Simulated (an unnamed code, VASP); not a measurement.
# Cu: VASP beside the unnamed code

```xyz
2
Lattice="2.5341 0.0000 0.0000 -1.2670 2.1946 0.0000 0.0000 0.0000 4.1126" Properties=species:S:1:pos:R:3 pbc="T T T"
Cu    1.2670    0.7315    3.0844
Cu    0.0000    1.4631    1.0281
```

Alike in both runs: task single point; functional PBE0; k mesh 8 × 8 × 4; occupations fermi-dirac, width 0.05 eV; no spin polarisation.

|  | VASP | unnamed code |
| --- | --- | --- |
| version | VASP 6.6.1 | unnamed code |
| potentials or method | VASP PAW PBE potentials, release 64 (Cu) | unnamed-code PAW |
| plane-wave cutoff (eV) | 520 | 420 |
| valence electrons in the cell | 22 | 38 |

The unnamed code gave:

* gap on the k mesh at the Fermi level (eV): none
* pressure (GPa): 7.4
* traceless stress, the component that is largest in VASP (GPa): -4.50

Problem. Estimate VASP's values.

Solution. gap on the k mesh at the Fermi level (eV): none; pressure (GPa): 7.6; traceless stress, the component that is largest in VASP (GPa): -4.34.

A gap of «none» marks a metal or a gap that the smearing closes. With one functional, cell and mesh, what is left measures potentials, basis and numerics. VASP's potentials hold 22 valence electrons a cell and the unnamed code's 38, so a difference there can come from the potentials and not from the codes.

The k mesh is coarse, so the values compare programs but aren't converged.

Time and hardware:

|  | VASP | unnamed code |
| --- | --- | --- |
| wall time | not given | 27 s |
| run on | 1 core | 2 threads |
| processor | virtual AMD Turin | AMD EPYC 7R13 (Zen 3) |
| GPUs | none | 1 NVIDIA H100 GPU |
| launch command | `mpirun -np 1 vasp_std > vasp.out` | not recorded |

Each time is that of a single run on a shared host, so it is rough. A run may also have computed things that aren't shown. The unnamed code was a development build.
